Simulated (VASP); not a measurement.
Write the native input for VASP 6.6.1 that does the following.

- Task: single point
- Functional: PBE
- Dispersion: D3(BJ)
- Potentials or basis: VASP PAW PBE potentials, release 64 (B, P)
- Cutoff: 420 eV
- k mesh: 12 × 12 × 1
- Occupations: gaussian, width 0.04 eV
- Spin: no spin polarisation
- Dipole correction: yes
- Further INCAR settings: ALGO = Normal; EDIFF = 1e-06; NBANDS = 11; NELMDL = -8

The structure of BP lies in POSCAR:

```
BP
1.0
    3.2329762939      0.0000000000      0.0000000000
   -1.6164881469      2.7998396003      0.0000000000
    0.0000000000      0.0000000000     22.7800000000
B P
1 1
Direct
    0.3333333333      0.6666666667      0.3318290086
    0.6666666667      0.3333333333      0.3323278475
```

The input as run:

INCAR

```
SYSTEM = BP
  PREC = Accurate
  ENCUT = 420
  EDIFF = 1E-6
  ISMEAR = 0
  SIGMA = 0.04
  LREAL = .FALSE.
  LASPH = .TRUE.
  NELM = 120
  ALGO = Normal
  ISIF = 2
  LWAVE = .FALSE.
  LCHARG = .FALSE.
  LDIPOL = .TRUE.
  IDIPOL = 3
  DIPOL = 0.5 0.5 0.332
  GGA = PE
  IVDW = 12
  NBANDS = 11
  GGA_COMPAT = .FALSE.
  NELMDL = -8
```

KPOINTS

```
Automatic mesh
0
G
  12 12 1
  0 0 0
```

Potentials or basis: VASP PAW PBE potentials, release 64 (B, P).

Launch:

```sh
$ cat potpaw_PBE.64/B/POTCAR potpaw_PBE.64/P/POTCAR > POTCAR
$ mpirun -np 1 vasp_std > vasp.out
```

Results of the run:

* Largest force: 0.031 eV/Å
* Band gap on the k mesh: 0.93 eV
* Dispersion energy per atom: -0.126 eV

It took 41 s on 1 thread of Intel(R) Xeon(R) Processor (Emerald Rapids), with other jobs on the host, peak memory 0.29 GiB.
